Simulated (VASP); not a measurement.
A run of VASP 6.6.1 is set up as follows.

The input INCAR:

```
PREC = Accurate
ENCUT = 600
EDIFF = 1E-6
ISMEAR = -1
SIGMA = 0.0344
LREAL = False
LASPH = True
NELM = 120
ALGO = Normal
ISIF = 2
LWAVE = False
LCHARG = False
GGA = PE
NBANDS = 30
GGA_COMPAT = False
```

File KPOINTS:

```
regular mesh
0
Gamma
  7 7 6
```

The input POSCAR:

```
SrGa2C2
1.0
    2.1992352812      3.8091872449      0.0000000000
   -2.1992352812      3.8091872449      0.0000000000
    0.0000000000      0.0000000000      4.7583260000
C Sr Ga
2 1 2
Direct
    0.3333333333      0.3333333333      0.2460733316
    0.6666666667      0.6666666667      0.7539266684
    0.0000000000      0.0000000000      0.0000000000
    0.3333333333      0.3333333333      0.6671466406
    0.6666666667      0.6666666667      0.3328533594
```

Potentials or basis: VASP PAW PBE potentials, release 64 (C, Sr_sv, Ga_d).

Launch:

```console
$ cat potpaw_PBE.64/C/POTCAR potpaw_PBE.64/Sr_sv/POTCAR potpaw_PBE.64/Ga_d/POTCAR > POTCAR
$ mpirun -np 1 vasp_std > vasp.out
```

Question: What does it give for the pressure?

Answer: 0.1 GPa.

Question: Estimate the band gap on the k mesh.

Answer: Zero (bands 22 and 23 overlap by 0.76 eV).

Question: Predict the largest force.

Answer: 0.017 eV/Å.

Forces on the atoms (eV/Å):
```
C    0.000  0.000  0.017
C    0.000  0.000 -0.017
Sr   0.000  0.000  0.000
Ga   0.000  0.000 -0.017
Ga   0.000  0.000  0.017
```

Caveat: the stress differs along the axes, from -5 to 10 GPa.

Run time: the PBE single point behind this (5 atoms in its input) took 1.7 min of wall time on one MPI rank of Intel Xeon 8481C. The host was shared, so the time is rough.
